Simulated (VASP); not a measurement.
# AlN (P6_3mc) in VASP: dielectric tensor with PBE

Aim: the dielectric tensor of AlN with PBE.

All numbers are computed with VASP 6.6.1; they aren't measurements. Logs are shortened: lines on timing, memory, paths and dates and some standing lists are left out, and cuts for length are marked.

### Step 1. The cell of the first run

It takes space group P6_3mc (No. 186, hexagonal). Conventional cell: a = 3.113 Å, b = 3.113 Å, c = 4.981 Å, α = 90.00°, β = 90.00°, γ = 120.00°. Al (site symmetry 3m) has 4 N at 1.89 Å within 2.5 Å. N (site symmetry 3m) has 4 Al at 1.89 Å within 2.5 Å.

### Step 2. Dielectric tensor, PBE

INCAR reads:

```
SYSTEM = AlN
ALGO = Normal ; EDIFF = 1E-8
ENCUT = 520 ; GGA = PE
GGA_COMPAT = .False. ; ISIF = 2
ISMEAR = 0 ; LASPH = .True.
LCHARG = .False. ; LEPSILON = .True.
LREAL = .False. ; LWAVE = .False.
NELM = 120 ; PREC = Accurate
SIGMA = 0.01
```

KPOINTS reads:

```
k-points
0
Gamma
  7 7 4
  0 0 0
```

POSCAR reads:

```
AlN
1.0
    3.1130000000      0.0000000000      0.0000000000
   -1.5565000000      2.6959400000      0.0000000000
    0.0000000000      0.0000000000      4.9810000000
Al N
2 2
Direct
    0.3333333333      0.6666666667      0.0000000000
    0.6666666667      0.3333333333      0.5000000000
    0.3333333333      0.6666666667      0.3800000000
    0.6666666667      0.3333333333      0.8800000000
```

Potentials or basis: VASP PAW PBE potentials, release 64 (Al, N).

On the command line:

```console
$ cat potpaw_PBE.64/Al/POTCAR potpaw_PBE.64/N/POTCAR > POTCAR
$ mpirun -np 1 vasp_std > vasp.out
```

OUTCAR:

```text
SYSTEM = AlN
   EDIFF = 1E-8
   ENCUT = 520
   GGA = PE
   ISIF = 2
   ISMEAR = 0
   LASPH = .True.
   LEPSILON = .True.
   LREAL = .False.
   NELM = 120
   PREC = Accurate

 ion  position               nearest neighbor table
   1  0.333  0.667  0.000-   3 1.89   4 1.89   4 1.89   4 1.89   2 3.07   2 3.07   2 3.07   2 3.07
                             2 3.07   2 3.07
   2  0.667  0.333  0.500-   4 1.89   3 1.89   3 1.89   3 1.89   1 3.07   1 3.07   1 3.07   1 3.07
                             1 3.07   1 3.07
   3  0.333  0.667  0.380-   1 1.89   2 1.89   2 1.89   2 1.89
   4  0.667  0.333  0.880-   2 1.89   1 1.89   1 1.89   1 1.89

  LATTYP: Found a hexagonal cell.
 ALAT       =     3.1130000000
 C/A-ratio  =     1.6000642467

  Lattice vectors:

 A1 = (   3.1130000000,   0.0000000000,   0.0000000000)
 A2 = (  -1.5565000000,   2.6959400000,   0.0000000000)
 A3 = (   0.0000000000,   0.0000000000,   4.9810000000)

Analysis of symmetry for initial positions (statically):
=====================================================================
 Subroutine PRICEL returns:
 Original cell was already a primitive cell.

 Routine SETGRP: Setting up the symmetry group for a
 hexagonal supercell.

 Subroutine GETGRP returns: Found 12 space group operations
 (whereof  6 operations were pure point group operations)
 out of a pool of 24 trial point group operations.

The static configuration has the point symmetry C_3v.
 The point group associated with its full space group is C_6v.

Analysis of symmetry for dynamics (positions and initial velocities):
=====================================================================
 Subroutine PRICEL returns:
 Original cell was already a primitive cell.

 Routine SETGRP: Setting up the symmetry group for a
 hexagonal supercell.

 Subroutine GETGRP returns: Found 12 space group operations
 (whereof  6 operations were pure point group operations)
 out of a pool of 24 trial point group operations.

The dynamic configuration has the point symmetry C_3v.
 The point group associated with its full space group is C_6v.

 Subroutine INISYM returns: Found 12 space group operations
 (whereof  6 operations are pure point group operations),
 and found     1 'primitive' translations

----------------------------------------------------------------------------------------

                                     Primitive cell

  volume of cell :      41.8028

  direct lattice vectors                    reciprocal lattice vectors
     3.113000000  0.000000000  0.000000000     0.321233537  0.185464068  0.000000000
    -1.556500000  2.695940000  0.000000000     0.000000000  0.370928136  0.000000000
     0.000000000  0.000000000  4.981000000     0.000000000  0.000000000  0.200762899

  length of vectors
     3.113000000  3.113002527  4.981000000     0.370928437  0.370928136  0.200762899

  position of ions in fractional coordinates (direct lattice)
     0.333333333  0.666666667  0.000000000
     0.666666667  0.333333333  0.500000000
     0.333333333  0.666666667  0.380000000
     0.666666667  0.333333333  0.880000000

  ion indices of the primitive-cell ions
   primitive index   ion index
                 1           1
                 2           2
                 3           3
                 4           4

----------------------------------------------------------------------------------------

 KPOINTS: k-points

Automatic generation of k-mesh.
 Grid dimensions read from file:
 generate k-points for:    7    7    4

 Generating k-lattice:

  Cartesian coordinates                     Fractional coordinates (reciprocal lattice)
     0.045890505  0.026494867  0.000000000     0.142857143  0.000000000  0.000000000
     0.000000000  0.052989734  0.000000000     0.000000000  0.142857143  0.000000000
     0.000000000  0.000000000  0.050190725     0.000000000  0.000000000  0.250000000

[... 101 lines left out ...]
 cond. band min:      10.3451512973   @ k =   0.0000   0.0000   0.0000
 fundamental gap:      4.2233483100
 Fermi energy:         6.1759164387

 k-point     1 :       0.0000    0.0000    0.0000
  band No.  band energies     occupation
      1      -9.0371      2.00000
      2      -6.8887      2.00000
      3       0.1489      2.00000
      4       5.2902      2.00000
      5       5.2902      2.00000
      6       5.9423      2.00000
      7       5.9423      2.00000
      8       6.1218      2.00000
      9      10.3452      0.00000
     10      12.7857      0.00000
     11      16.7366      0.00000
     12      17.2868      0.00000
[... 331 lines left out ...]
 k-point    24 :       0.2857    0.2857    0.5000
  band No.  band energies     occupation
      1      -6.5695      2.00000
      2      -6.5695      2.00000
      3       1.1844      2.00000
      4       1.1844      2.00000
      5       2.6771      2.00000
      6       2.6771      2.00000
      7       5.2840      2.00000
      8       5.2840      2.00000
      9      13.0603      0.00000
     10      13.0603      0.00000
     11      14.6207      0.00000
     12      14.6207      0.00000

  FORCE on cell =-STRESS in cart. coord.  units (eV):
  Direction    XX          YY          ZZ          XY          YZ          ZX
  --------------------------------------------------------------------------------------
  -------------------------------------------------------------------------------------
  Total        0.7568844      0.7568861      1.1871684      0.0000000      0.0000000      0.0000000
  in kB       29.0091004     29.0091632     45.5005912      0.0000000      0.0000000      0.0000000
  external PRESSURE =      34.5062849 kB  Pullay stress =       0.0000000 kB

 VOLUME and BASIS-vectors are now :
 -----------------------------------------------------------------------------
  energy-cutoff  :      520.00
  volume of cell :       41.80
      direct lattice vectors                 reciprocal lattice vectors
     3.113000000  0.000000000  0.000000000     0.321233537  0.185464068  0.000000000
    -1.556500000  2.695940000  0.000000000     0.000000000  0.370928136  0.000000000
     0.000000000  0.000000000  4.981000000     0.000000000  0.000000000  0.200762899

 POSITION                                       TOTAL-FORCE (eV/Angst)
 -----------------------------------------------------------------------------------
     -0.00000      1.79729      0.00000        -0.000000     -0.000000     -0.129147
      1.55650      0.89865      2.49050         0.000000      0.000000     -0.129147
     -0.00000      1.79729      1.89278        -0.000000     -0.000000      0.129147
      1.55650      0.89865      4.38328         0.000000      0.000000      0.129147
 -----------------------------------------------------------------------------------
    total drift:                               -0.000000     -0.000000      0.000404

  FREE ENERGIE OF THE ION-ELECTRON SYSTEM (eV)
  ---------------------------------------------------
  free  energy   TOTEN  =       -29.7709899425 eV

  energy  without entropy=      -29.7709899425  energy(sigma->0) =      -29.77098994

 HEAD OF MICROSCOPIC STATIC DIELECTRIC TENSOR (INDEPENDENT PARTICLE, excluding Hartree and local field effects)
 ------------------------------------------------------
           4.602541     0.000000     0.000000
           0.000000     4.602551     0.000000
           0.000000     0.000000     4.766182
 ------------------------------------------------------

 Free energy of the ion-electron system (eV)
  ---------------------------------------------------
  ---------------------------------------------------
  free energy    TOTEN  =        -0.44142143 eV

  energy without entropy =       -0.44142143

------------------------ aborting loop because EDIFF is reached ----------------------------------------

--------------------------------------- Ionic step        2  -------------------------------------------

------------------------ aborting loop because EDIFF is reached ----------------------------------------

--------------------------------------- Ionic step        3  -------------------------------------------

 Free energy of the ion-electron system (eV)
  ---------------------------------------------------
  ---------------------------------------------------
  free energy    TOTEN  =        -0.46244039 eV

  energy without entropy =       -0.46244039

------------------------ aborting loop because EDIFF is reached ----------------------------------------

 PIEZOELECTRIC TENSOR FIELD DIRECTION 3  (e Angst)
 -----------------------------------------------------------------------------
     0.68714  0.00000 -0.00000           (  0.00365  0.00000  0.00000)
     0.00000  0.68714  0.00000           (  0.00000  0.00365  0.00000)
     0.00000 -0.00000 -1.03839           (  0.00000  0.00000 -0.00223)

 PIEZOELECTRIC TENSOR FIELD DIRECTION 3  (C/m^2)
 -----------------------------------------------------------------------------
     0.26336  0.00000 -0.00000
     0.00000  0.26336  0.00000
     0.00000 -0.00000 -0.39799

 MACROSCOPIC STATIC DIELECTRIC TENSOR (including local field effects in DFT)
 ------------------------------------------------------
           4.462392    -0.000000     0.000000
           0.000000     4.462402     0.000000
           0.000000     0.000000     4.642966
 ------------------------------------------------------

 PIEZOELECTRIC TENSOR (including local field effects)  for field in x, y, z        (e  Angst)
          XX          YY          ZZ          XY          YZ          ZX
  --------------------------------------------------------------------------------
  x     0.00000    -0.00000    -0.00000    -0.00000     0.00000     0.89125
  y    -0.00000     0.00000     0.00000     0.00000     0.89125     0.00000
  z     0.68714     0.68714    -1.03839     0.00000     0.00000     0.00000

 PIEZOELECTRIC TENSOR (including local field effects)  for field in x, y, z        (C/m^2)
          XX          YY          ZZ          XY          YZ          ZX
  --------------------------------------------------------------------------------
  x     0.00000    -0.00000    -0.00000    -0.00000     0.00000     0.34159
  y    -0.00000     0.00000     0.00000     0.00000     0.34159     0.00000
  z     0.26336     0.26336    -0.39799     0.00000     0.00000     0.00000

 BORN EFFECTIVE CHARGES (including local field effects) (in |e|, cummulative output)
 ---------------------------------------------------------------------------------
 ion    1
    1     2.51649     0.00000     0.00000
    2     0.00000     2.51650     0.00000
    3     0.00000     0.00000     2.66890
 ion    2
    1     2.51649     0.00000     0.00000
    2     0.00000     2.51650     0.00000
    3     0.00000     0.00000     2.66890
 ion    3
    1    -2.51649     0.00000     0.00000
    2     0.00000    -2.51650     0.00000
    3     0.00000     0.00000    -2.66890
 ion    4
    1    -2.51649     0.00000     0.00000
    2     0.00000    -2.51650     0.00000
    3     0.00000     0.00000    -2.66890
```

Wall time 1.7 min (1 thread of Intel Xeon (Emerald Rapids), shared host); peak memory 0.21 GiB.

What came out:

| Item | Value |
| --- | --- |
| Band gap on the k mesh | 4.22 eV |
| Electronic dielectric tensor (diagonal) | 4.46, 4.46, 4.64 |
| Born charges (mean of the diagonal) | Al +2.57; N -2.57 e |

Electronic dielectric tensor:
```
4.46 0.00 0.00
0.00 4.46 0.00
0.00 0.00 4.64
```

Born effective charge tensors (e):
atom 1, Al
```
2.52 0.00 0.00
0.00 2.52 0.00
0.00 0.00 2.67
```
atom 2, Al
```
2.52 0.00 0.00
0.00 2.52 0.00
0.00 0.00 2.67
```
atom 3, N
```
-2.52  0.00  0.00
 0.00 -2.52  0.00
 0.00  0.00 -2.67
```
atom 4, N
```
-2.52  0.00  0.00
 0.00 -2.52  0.00
 0.00  0.00 -2.67
```

As with any semilocal functional, this PBE gap is likely too small.
